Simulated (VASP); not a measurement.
A run of VASP 6.6.1:

File POSCAR:

```
Be5Au
1.0
    0.0000000000      3.0485000000      3.0485000000
    3.0485000000      0.0000000000      3.0485000000
    3.0485000000      3.0485000000      0.0000000000
Be Au
5 1
Direct
    0.3750000000      0.8750000000      0.3750000000
    0.3750000000      0.3750000000      0.8750000000
    0.3750000000      0.3750000000      0.3750000000
    0.8750000000      0.3750000000      0.3750000000
    0.7500000000      0.7500000000      0.7500000000
    0.0000000000      0.0000000000      0.0000000000
```

File INCAR.step1:

```
PREC = Accurate ; ENCUT = 600
ISMEAR = 0 ; SIGMA = 0.1
LREAL = F ; LASPH = T
NELM = 80 ; GGA = PE
ALGO = Normal ; EDIFF = 1E-4
LWAVE = T ; LCHARG = F
```

File INCAR.step2:

```
PREC = Accurate ; ENCUT = 600
EDIFF = 1E-7 ; ISMEAR = 0
SIGMA = 0.1 ; LREAL = F
LASPH = T ; NELM = 80
ALGO = Normal ; ISIF = 3
LWAVE = F ; LCHARG = F
METAGGA = R2SCAN ; LMIXTAU = T
IBRION = 2 ; NSW = 100
EDIFFG = -0.005 ; ISTART = 1
```

File KPOINTS:

```
regular mesh
0
Gamma
  10 10 10
```

Potentials or basis: VASP PAW PBE potentials, release 64 (Be, Au).

Run with:

```sh
$ cat potpaw_PBE.64/Be/POTCAR potpaw_PBE.64/Au/POTCAR > POTCAR
$ cp INCAR.step1 INCAR
$ mpirun -np 1 vasp_std > vasp.out
$ cp INCAR.step2 INCAR
$ mpirun -np 1 vasp_std > vasp.out
```

Hardware: 1 thread of Intel(R) Xeon(R) Platinum 8559C (Emerald Rapids) (shared host).

Q: How long does it take, and how much memory?

A: It took 3.4 min on 1 thread of Intel(R) Xeon(R) Platinum 8559C (Emerald Rapids) (shared host), peak memory 0.24 GiB. Counts: k points 47, ion steps 3.
